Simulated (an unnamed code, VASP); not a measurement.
**One calculation of ZnSn2N2, two programs**

```
Zn Sn N
1.0
     4.70681    0.00000    0.00000
    -2.35341    4.07622    0.00000
     0.00000    0.00000    4.52164
Zn Sn N
1 2 2
Direct
  0.00000 0.00000 0.00000
  0.33333 0.66667 0.50000
  0.66667 0.33333 0.50000
  0.33333 0.66667 0.00000
  0.66667 0.33333 0.00000
```

Alike in both runs: task relaxation of cell and atoms; functional PBE; k mesh 12 × 12 × 8; occupations gaussian, width 0.1 eV; no spin polarisation.

|  | VASP | unnamed code |
| --- | --- | --- |
| version | VASP 6.6.1 | unnamed code |
| potentials or method | VASP PAW PBE potentials, release 64 (Zn, Sn_d, N) | scalar-relativistic, plane waves, PAW |
| plane-wave cutoff (eV) | 600 | 420 |
| valence electrons in the cell | 50 | 50 |

VASP gave:

```
gap on the k mesh at the Fermi level, each at its own relaxed structure (eV)  : none
relaxed volume (Å³/atom)                                                      : 17.35
relaxed length of the cell vector where the two differ most in proportion (Å) : 4.652
```

Task: Which values does the unnamed code return?

Result: gap on the k mesh at the Fermi level, each at its own relaxed structure (eV): none; relaxed volume (Å³/atom): 17.36; relaxed length of the cell vector where the two differ most in proportion (Å): 4.656.

A gap of «none» marks a metal or a gap that the smearing closes.

Cost of the runs:

- unnamed code: 142 s of wall time on 1 thread of an Arm Neoverse V1, started by `dft run input.yaml --threads 1 --pin off --max-ram 2560MiB --backend cpu --events-out ev --progress --plain --runs-dir out`.

Each run was timed once on a shared host, so it is rough. The unnamed code's time covers its whole relaxation, of 8 steps. The unnamed code was a development build. These times show the scale of the cost.
